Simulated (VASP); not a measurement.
# Si in VASP: single point with LDA

Aim: the single point of Si with LDA.

Everything below comes from runs of VASP 6.6.1. Logs are shortened: lines on timing, memory, paths and dates and some standing lists are left out, and cuts for length are marked.

### 1 The cell of the first run

The cell holds a slab with vacuum, 6 atoms: a = 3.802 Å, b = 3.802 Å, c = 22.453 Å, α = 90.00°, β = 90.00°, γ = 120.00°.

### 2 Single point, LDA

Input file INCAR:

```
SYSTEM = Si
PREC = Accurate
ENCUT = 400
EDIFF = 1E-6
ISMEAR = 0
SIGMA = 0.05
LREAL = .False.
LASPH = .True.
NELM = 120
ALGO = Normal
ISIF = 2
LWAVE = .False.
LCHARG = .False.
LDIPOL = .True.
IDIPOL = 3
DIPOL = 0.5 0.5 0.335
NBANDS = 21
GGA_COMPAT = .False.
NELMDL = -8
```

Input file KPOINTS:

```
Automatic mesh
0
Gamma
  9 9 1
  0 0 0
```

Input file POSCAR:

```
Si
1.0
    3.8019755009      0.0000000000      0.0000000000
   -1.9009877505      3.2926073684      0.0000000000
    0.0000000000      0.0000000000     22.4526205295
Si
6
Direct
    0.6666666667      0.3333333333      0.1781529241
    0.3333333333      0.6666666667      0.2134649663
    0.3333333333      0.6666666667      0.3182060687
    0.6666666667      0.3333333333      0.3520754813
    0.6666666667      0.3333333333      0.4580755784
    0.3333333333      0.6666666667      0.4878103433
```

Potentials or basis: VASP PAW LDA potentials, release 64 (Si).

On the command line:

```
$ cat potpaw_LDA.64/Si/POTCAR > POTCAR
$ mpirun -np 1 vasp_std > vasp.out
```

OUTCAR:

```text
SYSTEM = Si
   PREC = Accurate
   ENCUT = 400
   EDIFF = 1E-6
   ISMEAR = 0
   LREAL = .False.
   LASPH = .True.
   NELM = 120
   ISIF = 2
   NELMDL = -8

 ion  position               nearest neighbor table
   1  0.667  0.333  0.178-   2 2.33   2 2.33   2 2.33
   2  0.333  0.667  0.213-   1 2.33   1 2.33   1 2.33   3 2.35
   3  0.333  0.667  0.318-   4 2.32   4 2.32   4 2.32   2 2.35
   4  0.667  0.333  0.352-   3 2.32   3 2.32   3 2.32   5 2.38
   5  0.667  0.333  0.458-   6 2.29   6 2.29   6 2.29   4 2.38
   6  0.333  0.667  0.488-   5 2.29   5 2.29   5 2.29

  LATTYP: Found a hexagonal cell.
 ALAT       =     3.8019755009
 C/A-ratio  =     5.9055142581

  Lattice vectors:

 A1 = (   3.8019755009,   0.0000000000,   0.0000000000)
 A2 = (  -1.9009877505,   3.2926073684,   0.0000000000)
 A3 = (   0.0000000000,   0.0000000000,  22.4526205295)

Analysis of symmetry for initial positions (statically):
=====================================================================
 Subroutine PRICEL returns:
 Original cell was already a primitive cell.

 Routine SETGRP: Setting up the symmetry group for a
 hexagonal supercell.

 Subroutine GETGRP returns: Found  6 space group operations
 (whereof  6 operations were pure point group operations)
 out of a pool of 24 trial point group operations.

The static configuration has the point symmetry C_3v.

Analysis of symmetry for dynamics (positions and initial velocities):
=====================================================================
 Subroutine PRICEL returns:
 Original cell was already a primitive cell.

 Routine SETGRP: Setting up the symmetry group for a
 hexagonal supercell.

 Subroutine GETGRP returns: Found  6 space group operations
 (whereof  6 operations were pure point group operations)
 out of a pool of 24 trial point group operations.

The dynamic configuration has the point symmetry C_3v.

 Subroutine INISYM returns: Found  6 space group operations
 (whereof  6 operations are pure point group operations),
 and found     1 'primitive' translations

----------------------------------------------------------------------------------------

                                     Primitive cell

  volume of cell :     281.0712

  direct lattice vectors                    reciprocal lattice vectors
     3.801975501  0.000000000  0.000000000     0.263021158  0.151855337  0.000000000
    -1.900987750  3.292607368  0.000000000     0.000000000  0.303710673  0.000000000
     0.000000000  0.000000000 22.452620529     0.000000000  0.000000000  0.044538231

  length of vectors
     3.801975501  3.801975501 22.452620529     0.303710673  0.303710673  0.044538231

  position of ions in fractional coordinates (direct lattice)
     0.666666667  0.333333333  0.178152924
     0.333333333  0.666666667  0.213464966
     0.333333333  0.666666667  0.318206069
     0.666666667  0.333333333  0.352075481
     0.666666667  0.333333333  0.458075578
     0.333333333  0.666666667  0.487810343

  ion indices of the primitive-cell ions
   primitive index   ion index
                 1           1
                 2           2
                 3           3
                 4           4
                 5           5
                 6           6

----------------------------------------------------------------------------------------

 KPOINTS: Automatic mesh

Automatic generation of k-mesh.
 Grid dimensions read from file:
 generate k-points for:    9    9    1

 Generating k-lattice:

  Cartesian coordinates                     Fractional coordinates (reciprocal lattice)
     0.029224573  0.016872815  0.000000000     0.111111111 -0.000000000  0.000000000
     0.000000000  0.033745630  0.000000000     0.000000000  0.111111111  0.000000000
     0.000000000  0.000000000  0.044538231     0.000000000  0.000000000  1.000000000

  Length of vectors
     0.033745630  0.033745630  0.044538231

  Shift w.r.t. Gamma in fractional coordinates (k-lattice)
     0.000000000  0.000000000  0.000000000

 Subroutine IBZKPT returns following result:
 ===========================================

 Found     12 irreducible k-points:

 Following reciprocal coordinates:
            Coordinates               Weight
  0.000000  0.000000  0.000000      1.000000
  0.111111  0.000000  0.000000      6.000000
  0.222222  0.000000  0.000000      6.000000
  0.333333  0.000000  0.000000      6.000000
  0.444444  0.000000  0.000000      6.000000
  0.111111  0.111111  0.000000      6.000000
  0.222222  0.111111  0.000000     12.000000
  0.333333  0.111111  0.000000     12.000000
  0.444444  0.111111  0.000000      6.000000
  0.222222  0.222222  0.000000      6.000000
  0.333333  0.222222  0.000000     12.000000
  0.333333  0.333333  0.000000      2.000000
   k-points           NKPTS =     12   k-points in BZ     NKDIM =     12   number of bands    NBANDS=     21
   number of dos      NEDOS =    301   number of ions     NIONS =      6
   total plane-waves  NPLWV = 117600
   dimension x,y,z NGX =    28 NGY =   28 NGZ =  150
   dimension x,y,z NGXF=    56 NGYF=   56 NGZF=  300
   ions per type =               6
   NGX,Y,Z   is equivalent  to a cutoff of  12.24, 12.24, 11.11 a.u.
   NGXF,Y,Z  is equivalent  to a cutoff of  24.49, 24.49, 22.21 a.u.
 SYSTEM =  Si
   PREC   = accura    normal or accurate (medium, high low for compatibility)
   ISTART =      0    job   : 0-new  1-cont  2-samecut
   ICHARG =      2    charge: 1-file 2-atom 10-const
   ISPIN  =      1    spin polarized calculation?
   LNONCOLLINEAR =      F non collinear calculations
   LSORBIT =      F    spin-orbit coupling
   LASPH  =      T    aspherical Exc in radial PAW
   ENCUT  =  400.0 eV  29.40 Ry    5.42 a.u.   6.20  6.20 36.61*2*pi/ulx,y,z
   NELM   =    120;   NELMIN=  2; NELMDL= -8     # of ELM steps
   EDIFF  = 0.1E-05   stopping-criterion for ELM
   LREAL  =      F    real-space projection
   EDIFFG = 0.1E-04   stopping-criterion for IOM
   NSW    =      0    number of steps for IOM
   IBRION =     -1    ionic relax: 0-MD 1-quasi-New 2-CG
   NFREE  =      0    steps in history (QN), initial steepest desc. (CG)
   ISIF   =      2    stress and relaxation
   ISYM   =      2    0-nonsym 1-usesym 2-fastsym
   POTIM  = 0.5000    time-step for ionic-motion
   TEBEG  =    0.0;   TEEND  =   0.0 temperature during run
   PSTRESS=    0.0 pullay stress
   NELECT =      24.0000    total number of electrons
   NUPDOWN=      -1.0000    fix difference up-down
   EMIN   =  10.00;   EMAX   =-10.00  energy-range for DOS
   EFERMI =   0.00;   METHOD = LEGACY
   ISMEAR =     0;   SIGMA  =   0.05  broadening in eV -4-tet -1-fermi 0-gaus
   EFERMI_NEDOS =   21; number of points for ismear=-14 and -15
   IALGO  =     38    algorithm
   IMIX   =      4    mixing-type and parameters
     AMIX     =   0.40;   BMIX     =  1.00
     AMIX_MAG =   1.60;   BMIX_MAG =  1.00
  volume/ion in A,a.u.               =      46.85       316.13
  Fermi-wavevector in a.u.,A,eV,Ry     =   0.720897  1.362298  7.070843  0.519692
  Thomas-Fermi vector in A             =   1.810466
   LORBIT       =      0    0 simple, 1 ext, 2 COOP (PROOUT), +10 PAW based schemes
   GGA     = CA    functional components
   LHFCALC =     F    Hartree Fock is set to
   AEXX    =    0.0000 exact exchange contribution
   IVDW    =     0    specifies the selected vdW correction
   LEPSILON=     F    determine dielectric tensor
   LRPA    =     F    only Hartree local field effects (RPA)
 non-spin polarized calculation
 Gauss-broadening in eV      SIGMA  =   0.05
  energy-cutoff  :      400.00
  volume of cell :      281.07
 maximum number of plane-waves:      5137
 NGX is ok and might be reduce to    28

 dipolmoment           0.000000      0.000000      0.012495 electrons x Angstroem

 number of electron      23.9999999 magnetization

 dipolmoment           0.000000      0.000000     -0.013854 electrons x Angstroem

 Free energy of the ion-electron system (eV)
  ---------------------------------------------------
  ext. energy  EPLUGINS =         0.00000000
  ---------------------------------------------------
  free energy    TOTEN  =       -33.08834667 eV

  energy without entropy =      -33.08558763  energy(sigma->0) =      -33.08696715

 E-fermi :  -0.3034     XC(G=0):  -4.7555

 val. band max:       -0.3060470124   @ k =   0.0000   0.0000   0.0000
 cond. band min:      -0.2196576935   @ k =   0.2222   0.1111   0.0000
 fundamental gap:      0.0863893188
 Fermi energy:        -0.3034050240

 k-point     1 :       0.0000    0.0000    0.0000
  band No.  band energies     occupation
      1     -12.2142      2.00000
      2     -11.3955      2.00000
      3     -10.4368      2.00000
      4      -6.3059      2.00000
      5      -4.0175      2.00000
      6      -1.5385      2.00000
[... 13 lines left out ...]
     20       3.0161      0.00000
     21       3.8000      0.00000

 k-point     2 :       0.1111    0.0000    0.0000
  band No.  band energies     occupation
      1     -12.0677      2.00000
      2     -11.2489      2.00000
      3     -10.2881      2.00000
      4      -6.2313      2.00000
      5      -3.9840      2.00000
      6      -2.6181      2.00000
[... 13 lines left out ...]
     20       3.5417      0.00000
     21       4.0142      0.00000

 k-point     3 :       0.2222    0.0000    0.0000
  band No.  band energies     occupation
      1     -11.6354      2.00000
      2     -10.8169      2.00000
      3      -9.8483      2.00000
      4      -6.1733      2.00000
      5      -4.4500      2.00000
      6      -4.0316      2.00000
[... 13 lines left out ...]
     20       4.6228      0.00000
     21       4.7338      0.00000

 k-point     4 :       0.3333    0.0000    0.0000
  band No.  band energies     occupation
      1     -10.9497      2.00000
      2     -10.1353      2.00000
      3      -9.1461      2.00000
      4      -6.8688      2.00000
      5      -5.8344      2.00000
      6      -4.8510      2.00000
[... 13 lines left out ...]
     20       4.8308      0.00000
     21       5.3956      0.00000

 k-point     5 :       0.4444    0.0000    0.0000
  band No.  band energies     occupation
      1     -10.1682      2.00000
      2      -9.3893      2.00000
      3      -8.3428      2.00000
      4      -7.9152      2.00000
      5      -7.0728      2.00000
      6      -6.1813      2.00000
[... 13 lines left out ...]
     20       3.9256      0.00000
     21       5.8920      0.00000

 k-point     6 :       0.1111    0.1111    0.0000
  band No.  band energies     occupation
      1     -11.7780      2.00000
      2     -10.9594      2.00000
      3      -9.9936      2.00000
      4      -6.1509      2.00000
      5      -4.1564      2.00000
      6      -3.6236      2.00000
[... 13 lines left out ...]
     20       4.0359      0.00000
     21       4.1849      0.00000

 k-point     7 :       0.2222    0.1111    0.0000
  band No.  band energies     occupation
      1     -11.2150      2.00000
      2     -10.3981      2.00000
      3      -9.4187      2.00000
      4      -6.4431      2.00000
      5      -5.2035      2.00000
      6      -4.3566      2.00000
[... 13 lines left out ...]
     20       4.4202      0.00000
     21       4.7410      0.00000

 k-point     8 :       0.3333    0.1111    0.0000
  band No.  band energies     occupation
      1     -10.4430      2.00000
      2      -9.6410      2.00000
      3      -8.6232      2.00000
      4      -7.4557      2.00000
      5      -6.5337      2.00000
      6      -5.5979      2.00000
[... 13 lines left out ...]
     20       4.4640      0.00000
     21       5.1649      0.00000

 k-point     9 :       0.4444    0.1111    0.0000
  band No.  band energies     occupation
      1      -9.8767      2.00000
      2      -9.1497      2.00000
      3      -8.1656      2.00000
      4      -7.9685      2.00000
      5      -7.3026      2.00000
      6      -6.4444      2.00000
[... 13 lines left out ...]
     20       4.7968      0.00000
     21       4.9925      0.00000

 k-point    10 :       0.2222    0.2222    0.0000
  band No.  band energies     occupation
      1     -10.5477      2.00000
      2      -9.7408      2.00000
      3      -8.7322      2.00000
      4      -7.1619      2.00000
      5      -6.1789      2.00000
      6      -5.2061      2.00000
[... 13 lines left out ...]
     20       4.4431      0.00000
     21       4.6686      0.00000

 k-point    11 :       0.3333    0.2222    0.0000
  band No.  band energies     occupation
      1      -9.7625      2.00000
      2      -9.0480      2.00000
      3      -8.0419      2.00000
      4      -7.8443      2.00000
      5      -7.1531      2.00000
      6      -6.2812      2.00000
[... 13 lines left out ...]
     20       4.8935      0.00000
     21       5.2337      0.00000

 k-point    12 :       0.3333    0.3333    0.0000
  band No.  band energies     occupation
      1      -9.1440      2.00000
      2      -9.0176      2.00000
      3      -8.0139      2.00000
      4      -7.7166      2.00000
      5      -7.0817      2.00000
      6      -6.9442      2.00000
[... 13 lines left out ...]
     20       5.7109      0.00000
     21       5.8428      0.00000

------------------------ aborting loop because EDIFF is reached ----------------------------------------

 vacuum level on the upper side and lower side of the slab       (xc-potential included)        -0.232        -0.042

  FORCE on cell =-STRESS in cart. coord.  units (eV):
  Direction    XX          YY          ZZ          XY          YZ          ZX
  --------------------------------------------------------------------------------------
  -------------------------------------------------------------------------------------
  Total        0.4545243      0.4545243     -0.2694579     -0.0000000     -0.0000000      0.0000000
  in kB        2.5909046      2.5909046     -1.5359785     -0.0000000     -0.0000000      0.0000000
  external PRESSURE =       1.2152769 kB  Pullay stress =       0.0000000 kB

 VOLUME and BASIS-vectors are now :
 -----------------------------------------------------------------------------
  energy-cutoff  :      400.00
  volume of cell :      281.07
      direct lattice vectors                 reciprocal lattice vectors
     3.801975501  0.000000000  0.000000000     0.263021158  0.151855337  0.000000000
    -1.900987750  3.292607368  0.000000000     0.000000000  0.303710673  0.000000000
     0.000000000  0.000000000 22.452620529     0.000000000  0.000000000  0.044538231

 POSITION                                       TOTAL-FORCE (eV/Angst)
 -----------------------------------------------------------------------------------
      1.90099      1.09754      4.00000         0.000000     -0.000000      0.535227
     -0.00000      2.19507      4.79285         0.000000     -0.000000     -0.617966
     -0.00000      2.19507      7.14456         0.000000     -0.000000      0.099984
      1.90099      1.09754      7.90502        -0.000000      0.000000     -0.017769
      1.90099      1.09754     10.28500        -0.000000      0.000000      0.012670
     -0.00000      2.19507     10.95262         0.000000     -0.000000     -0.012146
 -----------------------------------------------------------------------------------
    total drift:                                0.000000     -0.000000      0.000130

  FREE ENERGIE OF THE ION-ELECTRON SYSTEM (eV)
  ---------------------------------------------------
  free  energy   TOTEN  =       -33.0883466656 eV

  energy  without entropy=      -33.0855876307  energy(sigma->0) =      -33.08696715

 vacuum level on the upper side and lower side of the slab         4.310         4.505
```

Wall time 4.1 min (1 thread of Intel Xeon (Emerald Rapids), shared host); peak memory 0.26 GiB.

Results:

```
Free energy            : -33.0883 eV
Largest force          : 0.618 eV/Å
Band gap on the k mesh : zero (bands 12 and 13 overlap by 0.09 eV)
```

Forces in eV/Å, atoms in the order of the input:
```
Si   0.000  0.000  0.535
Si   0.000  0.000 -0.618
Si   0.000  0.000  0.100
Si   0.000  0.000 -0.018
Si   0.000  0.000  0.013
Si   0.000  0.000 -0.012
```

Levels at points of the mesh, in eV from the Fermi level:
| k point | band 8 | band 9 | band 10 | band 11 | band 12 | band 13 | band 14 | band 15 | band 16 | band 17 |
| --- | --- | --- | --- | --- | --- | --- | --- | --- | --- | --- |
| (0.00, 0.00, 0.00) | -0.77 | -0.65 | -0.65 | 0.00 | 0.00 | 0.77 | 1.43 | 2.53 | 2.53 | 2.60 |

The gap in the log of VASP goes by the Fermi energy; the results here count the filled bands.